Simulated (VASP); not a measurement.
Input of a VASP 6.6.1 run:

Contents of INCAR:

```
PREC = Accurate
ENCUT = 600
EDIFF = 1E-7
ISMEAR = 0
SIGMA = 0.1
LREAL = F
LASPH = T
NELM = 60
ALGO = Normal
ISIF = 3
LWAVE = F
LCHARG = F
GGA = PE
IBRION = 2
NSW = 90
EDIFFG = -0.04
```

The input KPOINTS:

```
Automatic mesh
0
Gamma
  4 4 4
```

File POSCAR:

```
BeCd2Se3
1.0
    4.8193075700      0.0000000000      0.0000000000
    0.0000000000      4.8193075700      0.0000000000
    0.0000000000      0.0000000000      6.8630527100
Be Cd Se
1 2 3
Direct
    0.0000000000      0.0000000000      0.5000000000
    0.0000000000      0.5000000000      0.2679100000
    0.5000000000      0.0000000000      0.7320900000
    0.5000000000      0.5000000000      0.0000000000
    0.0000000000      0.0000000000      0.0000000000
    0.5000000000      0.5000000000      0.5000000000
```

Potentials or basis: VASP PAW PBE potentials, release 64 (Be, Cd, Se).

Command:

```console
$ cat potpaw_PBE.64/Be/POTCAR potpaw_PBE.64/Cd/POTCAR potpaw_PBE.64/Se/POTCAR > POTCAR
$ mpirun -np 1 vasp_std > vasp.out
```

**Question.** Estimate the relaxed volume.

**Answer.** 23.91 Å³/atom.

**Question.** Predict the relaxed cell.

**Answer.** a = 5.197 Å, b = 5.197 Å, c = 5.310 Å, α = 90.00°, β = 90.00°, γ = 90.00°.

Step by step:
| step | energy change (eV) | largest force (eV/Å) | pressure (GPa) | volume (Å³) |
| --- | --- | --- | --- | --- |
| 1 | 0.0000 | 0.4503 | -4.40 | 159.40 |
| 2 | -0.2671 | 0.3382 | -0.04 | 143.17 |
| 3 | -0.2674 | 0.3323 | 0.15 | 142.65 |
| 4 | -0.2782 | 0.2792 | 0.15 | 142.77 |
| 5 | -0.3005 | 0.1120 | 0.19 | 143.10 |
| 6 | -0.2972 | 0.2204 | 0.51 | 143.76 |
| 7 | -0.3069 | 0.0560 | 0.29 | 143.41 |
| 8 | -0.3145 | 0.0506 | -0.41 | 145.52 |
| 9 | -0.3147 | 0.0478 | -0.52 | 145.85 |
| 10 | -0.3232 | 0.0490 | -0.34 | 145.35 |
| 11 | -0.3672 | 0.0693 | 0.21 | 143.73 |
| 12 | -0.7578 | 0.0756 | 1.33 | 139.90 |
| 13 | -0.6110 | 0.4015 | 8.06 | 129.74 |
| 14 | -1.0209 | 0.1366 | 2.78 | 136.46 |
| 15 | -1.0474 | 0.1727 | 4.10 | 134.18 |
| 16 | -1.0525 | 0.1618 | 3.83 | 134.58 |
| 17 | -1.1207 | 0.0965 | 2.15 | 138.05 |
| 18 | -1.1570 | 0.0203 | -0.66 | 145.27 |
| 19 | -1.1598 | 0.0019 | -0.15 | 143.80 |
| 20 | -1.1598 | 0.0048 | -0.08 | 143.61 |
| 21 | -1.1621 | 0.0053 | -0.05 | 143.57 |
| 22 | -1.1644 | 0.0088 | 0.06 | 143.45 |

Caveat: a cell axis changed by over 15 % at a fixed basis, so the end point is rough.

The PBE cell relaxation behind this (6 atoms in its input) took 11 min on one MPI rank of Intel Xeon 6975P-C (Granite Rapids). The host was shared with other jobs.
